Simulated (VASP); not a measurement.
# HfN (I4/mmm) in VASP: further runs

The runs below take HfN through single point, with PBE.

Program: VASP 6.6.1. These are calculated values, not measurements. Logs are shortened: lines on timing, memory, paths and dates and some standing lists are left out, and cuts for length are marked.

## 1. The cell of the first run

The structure is tetragonal, space group I4/mmm (No. 139). Conventional cell: a = 3.586 Å, b = 3.586 Å, c = 3.586 Å, α = 90.00°, β = 90.00°, γ = 90.00°. Hf (site symmetry 4/mmm) has 2 N at 1.79 Å within 2.4 Å. Within 2.4 Å of N (site symmetry 4/mmm) lie 2 Hf at 1.79 Å.

## 2. Single point, PBE

INCAR reads:

```
  PREC = Accurate
  ENCUT = 520
  EDIFF = 1E-7
  ISMEAR = 0
  SIGMA = 0.1
  LREAL = F
  LASPH = T
  NELM = 80
  ALGO = Normal
  ISIF = 2
  LWAVE = F
  LCHARG = F
  GGA = PE
  NBANDS = 14
```

KPOINTS reads:

```
Automatic mesh
0
Gamma
  20 20 20
```

POSCAR reads:

```
HfN
1.0
    0.0000000000      2.5357694169      1.7927889778
    2.5357694169      0.0000000000      1.7927889778
    2.5357694169      2.5357694169      0.0000000000
Hf N
1 1
Direct
    0.0000000000      0.0000000000      0.0000000000
    0.5000000000      0.5000000000      0.5000000000
```

Potentials or basis: VASP PAW PBE potentials, release 64 (Hf_pv, N).

Run with:

```sh
> cat potpaw_PBE.64/Hf_pv/POTCAR potpaw_PBE.64/N/POTCAR > POTCAR
> mpirun -np 1 vasp_std > vasp.out
```

OUTCAR:

```text
PREC = Accurate
   ENCUT = 520
   EDIFF = 1E-7
   ISMEAR = 0
   LREAL = F
   LASPH = T
   NELM = 80
   ISIF = 2
   GGA = PE

 ion  position               nearest neighbor table
   1  0.000  0.000  0.000-   2 1.79   2 1.79   2 2.54   2 2.54   2 2.54   2 2.54
   2  0.500  0.500  0.500-   1 1.79   1 1.79   1 2.54   1 2.54   1 2.54   1 2.54

  LATTYP: Found a body centered tetragonal cell.
 ALAT       =     3.5861195004
 C/A-ratio  =     0.9998489886

  Lattice vectors:

 A1 = (   0.0000000000,  -2.5357694169,  -1.7927889778)
 A2 = (   0.0000000000,   2.5357694169,  -1.7927889778)
 A3 = (   2.5357694169,   0.0000000000,   1.7927889778)

Analysis of symmetry for initial positions (statically):
=====================================================================
 Subroutine PRICEL returns:
 Original cell was already a primitive cell.

 Routine SETGRP: Setting up the symmetry group for a
 body centered tetragonal supercell.

 Subroutine GETGRP returns: Found 16 space group operations
 (whereof 16 operations were pure point group operations)
 out of a pool of 16 trial point group operations.

The static configuration has the point symmetry D_4h.

Analysis of symmetry for dynamics (positions and initial velocities):
=====================================================================
 Subroutine PRICEL returns:
 Original cell was already a primitive cell.

 Routine SETGRP: Setting up the symmetry group for a
 body centered tetragonal supercell.

 Subroutine GETGRP returns: Found 16 space group operations
 (whereof 16 operations were pure point group operations)
 out of a pool of 16 trial point group operations.

The dynamic configuration has the point symmetry D_4h.

 Subroutine INISYM returns: Found 16 space group operations
 (whereof 16 operations are pure point group operations),
 and found     1 'primitive' translations

----------------------------------------------------------------------------------------

                                     Primitive cell

  volume of cell :      23.0557

  direct lattice vectors                    reciprocal lattice vectors
     0.000000000  2.535769417  1.792788978    -0.197178812  0.197178812  0.278895066
     2.535769417  0.000000000  1.792788978     0.197178812 -0.197178812  0.278895066
     2.535769417  2.535769417  0.000000000     0.197178812  0.197178812 -0.278895066

  length of vectors
     3.105514266  3.105514266  3.586119500     0.394387405  0.394387405  0.394387405

  position of ions in fractional coordinates (direct lattice)
     0.000000000  0.000000000  0.000000000
     0.500000000  0.500000000  0.500000000

  ion indices of the primitive-cell ions
   primitive index   ion index
                 1           1
                 2           2

----------------------------------------------------------------------------------------

 KPOINTS: Automatic mesh

Automatic generation of k-mesh.
 Grid dimensions read from file:
 generate k-points for:   20   20   20

 Generating k-lattice:

  Cartesian coordinates                     Fractional coordinates (reciprocal lattice)
    -0.009858941  0.009858941  0.013944753     0.050000000  0.000000000  0.000000000
     0.009858941 -0.009858941  0.013944753     0.000000000  0.050000000  0.000000000
     0.009858941  0.009858941 -0.013944753     0.000000000  0.000000000  0.050000000

  Length of vectors
     0.019719370  0.019719370  0.019719370

  Shift w.r.t. Gamma in fractional coordinates (k-lattice)
     0.000000000  0.000000000  0.000000000

 Subroutine IBZKPT returns following result:
 ===========================================

 Found    641 irreducible k-points:

 Following reciprocal coordinates:
            Coordinates               Weight
  0.000000  0.000000  0.000000      1.000000
  0.050000  0.000000  0.000000      8.000000
  0.100000  0.000000  0.000000      8.000000
  0.150000  0.000000  0.000000      8.000000
  0.200000  0.000000  0.000000      8.000000
  0.250000  0.000000  0.000000      8.000000
[... 16 lines left out ...]
 -0.400000  0.050000  0.000000      8.000000
 -0.350000  0.050000  0.000000      8.000000
 [... further k-points ...]
   k-points           NKPTS =    641   k-points in BZ     NKDIM =    641   number of bands    NBANDS=     14
   number of dos      NEDOS =    301   number of ions     NIONS =      2
   total plane-waves  NPLWV =  16128
   dimension x,y,z NGX =    24 NGY =   24 NGZ =   28
   dimension x,y,z NGXF=    48 NGYF=   48 NGZF=   56
   ions per type =               1   1
   NGX,Y,Z   is equivalent  to a cutoff of  12.85, 12.85, 12.98 a.u.
   NGXF,Y,Z  is equivalent  to a cutoff of  25.70, 25.70, 25.96 a.u.
 SYSTEM =  unknown system
   PREC   = accura    normal or accurate (medium, high low for compatibility)
   ISTART =      0    job   : 0-new  1-cont  2-samecut
   ICHARG =      2    charge: 1-file 2-atom 10-const
   ISPIN  =      1    spin polarized calculation?
   LNONCOLLINEAR =      F non collinear calculations
   LSORBIT =      F    spin-orbit coupling
   LASPH  =      T    aspherical Exc in radial PAW
   ENCUT  =  520.0 eV  38.22 Ry    6.18 a.u.   5.77  5.77  6.67*2*pi/ulx,y,z
   NELM   =     80;   NELMIN=  2; NELMDL= -5     # of ELM steps
   EDIFF  = 0.1E-06   stopping-criterion for ELM
   LREAL  =      F    real-space projection
   EDIFFG = 0.1E-05   stopping-criterion for IOM
   NSW    =      0    number of steps for IOM
   IBRION =     -1    ionic relax: 0-MD 1-quasi-New 2-CG
   NFREE  =      0    steps in history (QN), initial steepest desc. (CG)
   ISIF   =      2    stress and relaxation
   ISYM   =      2    0-nonsym 1-usesym 2-fastsym
   POTIM  = 0.5000    time-step for ionic-motion
   TEBEG  =    0.0;   TEEND  =   0.0 temperature during run
   PSTRESS=    0.0 pullay stress
   NELECT =      15.0000    total number of electrons
   NUPDOWN=      -1.0000    fix difference up-down
   EMIN   =  10.00;   EMAX   =-10.00  energy-range for DOS
   EFERMI =   0.00;   METHOD = LEGACY
   ISMEAR =     0;   SIGMA  =   0.10  broadening in eV -4-tet -1-fermi 0-gaus
   EFERMI_NEDOS =   21; number of points for ismear=-14 and -15
   IALGO  =     38    algorithm
   IMIX   =      4    mixing-type and parameters
     AMIX     =   0.40;   BMIX     =  1.00
     AMIX_MAG =   1.60;   BMIX_MAG =  1.00
  volume/ion in A,a.u.               =      11.53        77.79
  Fermi-wavevector in a.u.,A,eV,Ry     =   1.418553  2.680677 27.378918  2.012294
  Thomas-Fermi vector in A             =   2.539667
   LORBIT       =      0    0 simple, 1 ext, 2 COOP (PROOUT), +10 PAW based schemes
   GGA     = PE    functional components
   LHFCALC =     F    Hartree Fock is set to
   AEXX    =    0.0000 exact exchange contribution
   IVDW    =     0    specifies the selected vdW correction
   LEPSILON=     F    determine dielectric tensor
   LRPA    =     F    only Hartree local field effects (RPA)
 non-spin polarized calculation
 Gauss-broadening in eV      SIGMA  =   0.10
  energy-cutoff  :      520.00
  volume of cell :       23.06
 maximum number of plane-waves:       638
   NGX = 11   NGY = 11   NGZ = 13

 number of electron      15.0000001 magnetization

 Free energy of the ion-electron system (eV)
  ---------------------------------------------------
  ext. energy  EPLUGINS =         0.00000000
  ---------------------------------------------------
  free energy    TOTEN  =       -17.28482418 eV

  energy without entropy =      -17.28114089  energy(sigma->0) =      -17.28298254

 E-fermi :   8.3151     XC(G=0): -12.5352

 val. band max:        8.3076303653   @ k =  -0.1500   0.2000   0.1000
 cond. band min:       8.3155686040   @ k =   0.3000   0.1500   0.0500
 fundamental gap:      0.0079382386
 Fermi energy:         8.3150565268

 k-point     1 :       0.0000    0.0000    0.0000
  band No.  band energies     occupation
      1     -23.0055      2.00000
      2     -22.3610      2.00000
      3     -22.3610      2.00000
      4      -9.5941      2.00000
      5       4.5655      2.00000
      6       4.5655      2.00000
      7       5.1846      2.00000
      8       7.7403      2.00000
      9       7.7403      2.00000
     10       7.9259      2.00000
     11       8.2678      1.49607
     12      11.0732      0.00000
     13      19.4406      0.00000
     14      20.7812      0.00000

 k-point     2 :       0.0500    0.0000    0.0000
  band No.  band energies     occupation
      1     -23.0253      2.00000
      2     -22.3727      2.00000
      3     -22.3678      2.00000
      4      -9.5101      2.00000
      5       4.0958      2.00000
      6       4.3510      2.00000
      7       5.5407      2.00000
      8       7.8577      2.00000
      9       7.9146      2.00000
     10       8.1253      1.99271
     11       8.1876      1.92845
     12      11.0117      0.00000
     13      19.6241      0.00000
     14      20.9706      0.00000

 k-point     3 :       0.1000    0.0000    0.0000
  band No.  band energies     occupation
      1     -23.0855      2.00000
      2     -22.4024      2.00000
      3     -22.3876      2.00000
      4      -9.2633      2.00000
      5       3.3812      2.00000
      6       3.8604      2.00000
      7       5.8827      2.00000
      8       7.6729      2.00000
      9       8.2118      1.85587
     10       8.5570      0.00062
     11       8.7916      0.00000
     12      10.8555      0.00000
     13      20.0902      0.00000
     14      21.3815      0.00000
[... 324 lines left out ...]
 k-point    23 :      -0.4000    0.0500    0.0000
  band No.  band energies     occupation
      1     -23.8194      2.00000
      2     -22.6173      2.00000
      3     -22.5639      2.00000
      4      -6.1463      2.00000
      5      -0.0699      2.00000
      6       1.3613      2.00000
      7       2.2760      2.00000
      8      10.3535      0.00000
      9      11.3142      0.00000
     10      12.9052      0.00000
     11      13.5980      0.00000
     12      14.0719      0.00000
     13      16.3000      0.00000
     14      21.0980      0.00000

 k-point    24 :      -0.3500    0.0500    0.0000
  band No.  band energies     occupation
      1     -23.7040      2.00000
      2     -22.5881      2.00000
      3     -22.5599      2.00000
      4      -6.8288      2.00000
      5       0.2940      2.00000
      6       1.6152      2.00000
      7       3.1867      2.00000
      8      10.1610      0.00000
      9      10.8362      0.00000
     10      11.9262      0.00000
     11      12.7613      0.00000
     12      13.3090      0.00000
     13      17.0655      0.00000
     14      21.3819      0.00000

 [... further k-points ...]

------------------------ aborting loop because EDIFF is reached ----------------------------------------

  FORCE on cell =-STRESS in cart. coord.  units (eV):
  Direction    XX          YY          ZZ          XY          YZ          ZX
  --------------------------------------------------------------------------------------
  -------------------------------------------------------------------------------------
  Total       -1.5089222     -1.5089222     44.9237842      0.0000000     -0.0000000     -0.0000000
  in kB     -104.8573184   -104.8573184   3121.8226456      0.0000000     -0.0000000     -0.0000000
  external PRESSURE =     970.7026696 kB  Pullay stress =       0.0000000 kB

 VOLUME and BASIS-vectors are now :
 -----------------------------------------------------------------------------
  energy-cutoff  :      520.00
  volume of cell :       23.06
      direct lattice vectors                 reciprocal lattice vectors
     0.000000000  2.535769417  1.792788978    -0.197178812  0.197178812  0.278895066
     2.535769417  0.000000000  1.792788978     0.197178812 -0.197178812  0.278895066
     2.535769417  2.535769417  0.000000000     0.197178812  0.197178812 -0.278895066

 POSITION                                       TOTAL-FORCE (eV/Angst)
 -----------------------------------------------------------------------------------
      0.00000      0.00000      0.00000        -0.000000      0.000000      0.000000
      2.53577      2.53577      1.79279         0.000000     -0.000000      0.000000
 -----------------------------------------------------------------------------------
    total drift:                                0.000000     -0.000000     -0.000000

  FREE ENERGIE OF THE ION-ELECTRON SYSTEM (eV)
  ---------------------------------------------------
  free  energy   TOTEN  =       -17.2848241848 eV

  energy  without entropy=      -17.2811408903  energy(sigma->0) =      -17.28298254
```

It took 2.4 min on 1 thread of Intel Xeon Platinum 8259CL at 2.50GHz (Skylake/Cascade Lake), shared host; peak memory 0.33 GiB.

Results:

```
Free energy            : -17.2848 eV
Pressure               : 97.1 GPa
Band gap on the k mesh : zero (an odd number of electrons rules out a gap without spin polarisation)
```

Levels at points of the mesh, in eV from the Fermi level:
| k point | band 3 | band 4 | band 5 | band 6 | band 7 | band 8 | band 9 | band 10 | band 11 | band 12 |
| --- | --- | --- | --- | --- | --- | --- | --- | --- | --- | --- |
| (0.00, 0.00, 0.00) | -30.68 | -17.91 | -3.75 | -3.75 | -3.13 | -0.57 | -0.57 | -0.39 | -0.05 | 2.76 |
| (0.50, 0.00, 0.00) | -30.86 | -13.22 | -8.96 | -7.46 | -7.24 | 2.05 | 3.74 | 5.34 | 6.03 | 7.32 |
| (0.50, 0.50, 0.00) | -31.31 | -17.17 | -4.68 | -4.68 | -4.36 | -0.97 | 4.80 | 4.80 | 5.18 | 6.52 |
| (0.50, 0.00, 0.50) | -30.68 | -17.26 | -6.19 | -4.01 | -2.55 | -0.29 | 0.32 | 3.63 | 5.68 | 7.01 |

Caveat: the stress differs along the axes, from -10 to 312 GPa; spin-orbit coupling is left out, which moves the levels of the heavy elements; an odd number of electrons without spin polarisation forces a metal; a magnetic or distorted state may lie lower.

## 3. Single point, PBE

INCAR reads:

```
PREC = Accurate
ENCUT = 520
EDIFF = 1E-7
ISMEAR = 0
SIGMA = 0.1
LREAL = False
LASPH = True
NELM = 100
ALGO = Normal
ISIF = 2
LWAVE = False
LCHARG = True
GGA = PE
LELF = True
LVHAR = True
NBANDS = 14
```

KPOINTS is that of step 2.

POSCAR reads:

```
HfN
1.0
    0.0000000000      2.0126415200      2.8458751093
    2.0126415200      0.0000000000      2.8458751093
    2.0126415200      2.0126415200      0.0000000000
Hf N
1 1
Direct
    0.0000000000      0.0000000000      0.0000000000
    0.5000000000      0.5000000000      0.5000000000
```

Potentials or basis: VASP PAW PBE potentials, release 64 (Hf_pv, N).

Run with:

```sh
> cat potpaw_PBE.64/Hf_pv/POTCAR potpaw_PBE.64/N/POTCAR > POTCAR
> mpirun -np 1 vasp_std > vasp.out
```

OUTCAR:

```text
PREC = Accurate
   ENCUT = 520
   EDIFF = 1E-7
   ISMEAR = 0
   LREAL = False
   LASPH = True
   NELM = 100
   ISIF = 2
   GGA = PE

 ion  position               nearest neighbor table
   1  0.000  0.000  0.000-   2 2.01   2 2.01   2 2.01   2 2.01
   2  0.500  0.500  0.500-   1 2.01   1 2.01   1 2.01   1 2.01

  LATTYP: Found a body centered tetragonal cell.
 ALAT       =     2.8463049338
 C/A-ratio  =     1.9996979772

  Lattice vectors:

 A1 = (  -2.0126415200,   0.0000000000,   2.8458751093)
 A2 = (   2.0126415200,   0.0000000000,   2.8458751093)
 A3 = (   0.0000000000,   2.0126415200,  -2.8458751093)

Analysis of symmetry for initial positions (statically):
=====================================================================
 Subroutine PRICEL returns:
 Original cell was already a primitive cell.

 Routine SETGRP: Setting up the symmetry group for a
 body centered tetragonal supercell.

 Subroutine GETGRP returns: Found 16 space group operations
 (whereof 16 operations were pure point group operations)
 out of a pool of 16 trial point group operations.

The static configuration has the point symmetry D_4h.

[... 176 lines left out ...]
      7       5.7088      2.00000
      8       5.8332      2.00000
      9       5.8332      2.00000
     10      10.1271      0.00000
     11      10.1271      0.00000
     12      12.7362      0.00000
     13      15.6625      0.00000
     14      19.2061      0.00000
[... 377 lines left out ...]
      1     -23.8307      2.00000
      2     -22.8314      2.00000
      3     -22.1456      2.00000
      4      -6.2882      2.00000
      5      -0.0891      2.00000
      6       1.4952      2.00000
      7       1.6747      2.00000
      8       8.7032      0.00000
      9      11.5090      0.00000
     10      12.0813      0.00000
     11      12.8469      0.00000
     12      15.8849      0.00000
     13      20.8323      0.00000
     14      21.0584      0.00000

 [... further k-points ...]

------------------------ aborting loop because EDIFF is reached ----------------------------------------

  FORCE on cell =-STRESS in cart. coord.  units (eV):
  Direction    XX          YY          ZZ          XY          YZ          ZX
  --------------------------------------------------------------------------------------
  -------------------------------------------------------------------------------------
  Total       15.6552333     15.6552333     -1.4224591      0.0000000     -0.0000000      0.0000000
  in kB     1087.9061649   1087.9061649    -98.8488635      0.0000000     -0.0000000      0.0000000
  external PRESSURE =     692.3211554 kB  Pullay stress =       0.0000000 kB

 VOLUME and BASIS-vectors are now :
 -----------------------------------------------------------------------------
  energy-cutoff  :      520.00
  volume of cell :       23.06
      direct lattice vectors                 reciprocal lattice vectors
     0.000000000  2.012641520  2.845875109    -0.248429735  0.248429735  0.175692882
     2.012641520  0.000000000  2.845875109     0.248429735 -0.248429735  0.175692882
     2.012641520  2.012641520  0.000000000     0.248429735  0.248429735 -0.175692882

 POSITION                                       TOTAL-FORCE (eV/Angst)
 -----------------------------------------------------------------------------------
      0.00000      0.00000      0.00000         0.000000     -0.000000     -0.000000
      2.01264      2.01264      2.84588        -0.000000      0.000000      0.000000
 -----------------------------------------------------------------------------------
    total drift:                                0.000000      0.000000      0.000000

  FREE ENERGIE OF THE ION-ELECTRON SYSTEM (eV)
  ---------------------------------------------------
  free  energy   TOTEN  =       -19.7262849760 eV

  energy  without entropy=      -19.7232158194  energy(sigma->0) =      -19.72475040
```

OSZICAR:

```text
N       E                     dE             d eps       ncg     rms          rms(c)
DAV:   1     0.444132065507E+02    0.44413E+02   -0.78424E+03 17972   0.101E+03
DAV:   2    -0.215576050125E+02   -0.65971E+02   -0.60951E+02 23200   0.243E+02
DAV:   3    -0.236470670232E+02   -0.20895E+01   -0.20809E+01 22054   0.365E+01
DAV:   4    -0.236557799814E+02   -0.87130E-02   -0.87110E-02 21156   0.269E+00
DAV:   5    -0.236558476527E+02   -0.67671E-04   -0.67670E-04 22068   0.200E-01    0.760E+01
DAV:   6    -0.197941484742E+02    0.38617E+01   -0.11029E+01 21038   0.257E+01    0.605E+01
DAV:   7    -0.197473228316E+02    0.46826E-01   -0.80272E-01 22508   0.693E+00    0.307E+01
DAV:   8    -0.197317915849E+02    0.15531E-01   -0.75973E-02 22820   0.216E+00    0.485E+00
DAV:   9    -0.197266668833E+02    0.51247E-02   -0.19578E-02 22118   0.102E+00    0.161E+00
DAV:  10    -0.197262851659E+02    0.38172E-03   -0.17196E-03 21246   0.349E-01    0.120E-01
DAV:  11    -0.197262863060E+02   -0.11401E-05   -0.69812E-05 22188   0.728E-02    0.825E-02
DAV:  12    -0.197262848833E+02    0.14227E-05   -0.51870E-06 22646   0.214E-02    0.144E-02
DAV:  13    -0.197262849760E+02   -0.92721E-07   -0.43750E-07 21118   0.594E-03
   1 F= -.19726285E+02 E0= -.19724750E+02  d E =-.306916E-02
```

stdout:

```text
POSCAR found type information on POSCAR HfN
 POSCAR found :  2 types and       2 ions
 scaLAPACK will be used
 LDA part: xc-table for (Slater+PW92), standard interpolation
 POSCAR, INCAR and KPOINTS ok, starting setup
 FFT: planning ... GRIDC
 FFT: planning ... GRID_SOFT
 FFT: planning ... GRID
 WAVECAR not read
 entering main loop
```

Wall time 3.3 min (1 thread of Intel Xeon Platinum 8259CL at 2.50GHz (Skylake/Cascade Lake), shared host); peak memory 0.34 GiB.

What came out:

```yaml
Free_energy: -19.7263 eV
Pressure: 69.2 GPa
Band_gap_on_the_k_mesh: zero (an odd number of electrons rules out a gap without spin polarisation)
```

Caveat: the stress differs along the axes, from -10 to 109 GPa; spin-orbit coupling is left out, which moves the levels of the heavy elements; an odd number of electrons without spin polarisation forces a metal; a magnetic or distorted state may lie lower.

[end of part 1 of 2]

The gap in the log of VASP goes by the Fermi energy; the results here count the filled bands.